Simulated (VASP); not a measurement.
Runs of VASP 6.6.1 on C. The structure is that of space group P6_3/mmc (No. 194), or close to it. The cells are those of the table. 

| cell | pressure (GPa) |
| --- | --- |
| a = 2.459, b = 2.459, c = 7.286 Å, angles 90.0, 90.0, 120.0°, 4 atoms | 0.2 |
| a = 2.434, b = 2.434, c = 7.329 Å, angles 90.0, 90.0, 120.0°, 4 atoms | (b) |
| a = 2.483, b = 2.483, c = 7.242 Å, angles 90.0, 90.0, 120.0°, 4 atoms | -7.2 |
| a = 2.447, b = 2.447, c = 7.308 Å, angles 90.0, 90.0, 120.0°, 4 atoms | 4.2 |
| a = 2.508, b = 2.508, c = 7.198 Å, angles 90.0, 90.0, 120.0°, 4 atoms | -14.0 |
| a = 2.483, b = 2.483, c = 7.327 Å, angles 90.0, 90.0, 120.0°, 4 atoms | (a) |
| a = 2.410, b = 2.410, c = 7.373 Å, angles 90.0, 90.0, 120.0°, 4 atoms | 17.1 |

Alike in all rows: task single point; level PBEsol; potentials or basis VASP PAW PBE potentials, release 64 (C); no spin polarisation; k mesh 10 × 10 × 4; cutoff (eV) 600; smearing gaussian 0.01 eV.

Estimate the missing entries.

(a) -7.1; (b) 8.3.

Caveats: this functional lacks dispersion, which binds layers or chains, so the pressure and a relaxed spacing across them are unreliable; the PAW data sets were made with another functional, which shifts forces and pressure a little; the stress differs along the axes, from -11 to -0 GPa (at least some runs); the stress differs along the axes, from -0 to 13 GPa (at least some runs); the stress differs along the axes, from -0 to 6 GPa (at least some runs); the stress differs along the axes, from -21 to -0 GPa (at least some runs); the stress differs along the axes, from -0 to 26 GPa (at least some runs).

Timing: 7 timed runs behind this (PBEsol single point; inputs of 4 atoms) took 15 to 18 s of wall time each (median 16 s), on one MPI rank of Intel Xeon Platinum 8488C (Sapphire Rapids). Launch command: `mpirun -np 1 vasp_std > vasp.out`. The hosts were shared, so the times are rough.
